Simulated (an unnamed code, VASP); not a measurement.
## One calculation of InSe, two programs

Contents of INCAR:

```
ALGO = Fast
EDIFF = 1E-6
ENCUT = 520
GGA = PS
ISIF = 2
ISMEAR = 0
LASPH = True
LCHARG = True
LELF = True
LREAL = False
LVHAR = True
LWAVE = False
NBANDS = 48
NELM = 80
PREC = Accurate
SIGMA = 0.05
```

Contents of KPOINTS:

```
k-points
0
Gamma
  6 7 3
```

The input POSCAR:

```
InSe
1.0
    1.6051187225      0.0000000000     -4.2720903381
    0.0000000000      4.1105485099      0.0000000000
   10.9472935517      0.0000000000      2.1254553892
In Se
4 4
Direct
    0.6638474018      0.0000000000      0.3858026583
   -0.0861525981      0.5000000000      0.8858026583
   -0.1638474018      0.0000000000      0.6141973417
    0.5861525982      0.5000000000      0.1141973417
   -0.0601261604      0.0000000000      0.1547212196
    0.1898738396      0.5000000000      0.6547212196
    0.5601261604      0.0000000000      0.8452787804
    0.3101261604      0.5000000000      0.3452787804
```

Input for the unnamed code:

```yaml
crystal:
  lattice:
    - [1.6051187225, 0.0, -4.2720903381]
    - [0.0, 4.1105485099, 0.0]
    - [10.9472935517, 0.0, 2.1254553892]
  atoms:
    - { symbol: In, position: [0.6638474018, 0.0, 0.3858026583] }
    - { symbol: In, position: [-0.0861525981, 0.5, 0.8858026583] }
    - { symbol: In, position: [-0.1638474018, 0.0, 0.6141973417] }
    - { symbol: In, position: [0.5861525982, 0.5, 0.1141973417] }
    - { symbol: Se, position: [-0.0601261604, 0.0, 0.1547212196] }
    - { symbol: Se, position: [0.1898738396, 0.5, 0.6547212196] }
    - { symbol: Se, position: [0.5601261604, 0.0, 0.8452787804] }
    - { symbol: Se, position: [0.3101261604, 0.5, 0.3452787804] }
basis:
  ecutwfc: 420
kpoints:
  mp_grid: { grid: [6, 7, 3] }
hamiltonian:
  xc: pbesol
scf:
  occupations: { method: gaussian, width: 0.05 }
output:
  forces: true
  stress: true
  eigenvalues: true
```

Alike in both runs: task single point; functional PBEsol; k mesh 6 × 7 × 3; occupations gaussian, width 0.05 eV; no spin polarisation.

|  | VASP | unnamed code |
| --- | --- | --- |
| version | VASP 6.6.1 | unnamed code |
| potentials or method | VASP PAW PBE potentials, release 64 (In_d, Se) | scalar-relativistic, plane waves, PAW |
| plane-wave cutoff (eV) | 520 | 420 |
| valence electrons in the cell | 76 | 116 |

|  | VASP | unnamed code | unnamed code less VASP |
| --- | --- | --- | --- |
| gap on the k mesh at the Fermi level (eV) | none | none | - |
| pressure (GPa) | 1.5 | 1.5 | -0.06 |
| traceless stress, the component that is largest in VASP (GPa) | -2.21 | -2.21 | +0.003 |
| rms of the force components (eV/Å) | 0.280 | 0.281 | +0.0005 |

VASP's potentials were made for PBE, not for PBEsol. Atom by atom the forces differ by 0.010 eV/Å (rms over components). A gap of «none» marks a metal or a gap that the smearing closes. With one functional, cell and mesh, what is left measures potentials, basis and numerics. VASP's potentials hold 76 valence electrons a cell and the unnamed code's 116, so a difference there can come from the potentials and not from the codes.

Time and hardware:

- unnamed code: 24 s of wall time on 2 threads of an Arm Neoverse V1, started by `dft run input.yaml --threads 2 --pin off --max-ram 5120MiB --backend cpu --events-out ev --progress --plain --runs-dir out`.

Each run was timed once on a shared host, so it is rough. A run may also have computed things that aren't shown. The unnamed code was a development build. These times show the scale of the cost.
